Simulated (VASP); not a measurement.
**As: single point with PBE**

Crystal: As.

```
As
1.0
     3.37479    0.00000    0.00000
    -1.68739    2.92265    0.00000
     0.00000    0.00000    4.35028
As
2
Direct
  0.33333 0.66667 0.78122
  0.66667 0.33333 0.21878
```

The cell was generated, and may not be a known phase.

| Property | Result |
| --- | --- |
| Program | VASP 6.6.1 |
| Task | single point |
| Functional | PBE |
| Potentials or basis | VASP PAW PBE potentials, release 64 (As) |
| Cutoff | 500 eV |
| k mesh | 6 × 6 × 4 |
| Occupations | gaussian, width 0.1 eV |
| Spin | no spin polarisation |
| Dipole correction | no |
| Further INCAR settings | ALGO = Normal; EDIFF = 1e-06; NBANDS = 12 |

| Property | Result |
| --- | --- |
| Pressure | -3.3 GPa |
| Largest force | 1.490 eV/Å |
| Band gap on the k mesh | zero (bands 5 and 6 overlap by 3.77 eV) |

Forces on the atoms (eV/Å):
```
As   0.000  0.000  1.490
As   0.000  0.000 -1.490
```

Stress tensor (GPa, compression positive):
```
  0.60   0.00   0.00
  0.00   0.60   0.00
  0.00   0.00 -11.25
```

Levels at points of the mesh, in eV from the Fermi level:
```
           k point  band 1  band 2  band 3  band 4  band 5  band 6  band 7  band 8  band 9  band 10
(0.00, 0.00, 0.00)  -14.39   -8.09   -4.94    0.88    0.88    3.55    3.55    5.01    7.39     9.24
(0.50, 0.00, 0.00)  -11.51   -9.68   -3.62   -2.26   -1.49   -0.69    0.41    4.08    4.25     9.48
(0.00, 0.00, 0.50)  -13.31  -11.42    0.90    1.64    1.64    1.91    2.89    2.89    8.16     9.16
(0.50, 0.00, 0.50)  -10.69   -9.76   -5.80   -4.95   -0.43    1.47    2.45    2.85    8.15     8.52
```

Wall time 9.6 s on 1 thread of Intel Xeon 8481C (shared host), peak memory 0.16 GiB.

Caveat: the k points lie up to 0.36 Å⁻¹ apart, too coarse for converged energies and pressures of a metal; forces of over 1 eV/Å act on the atoms, so gaps and moduli don't describe the material at rest.
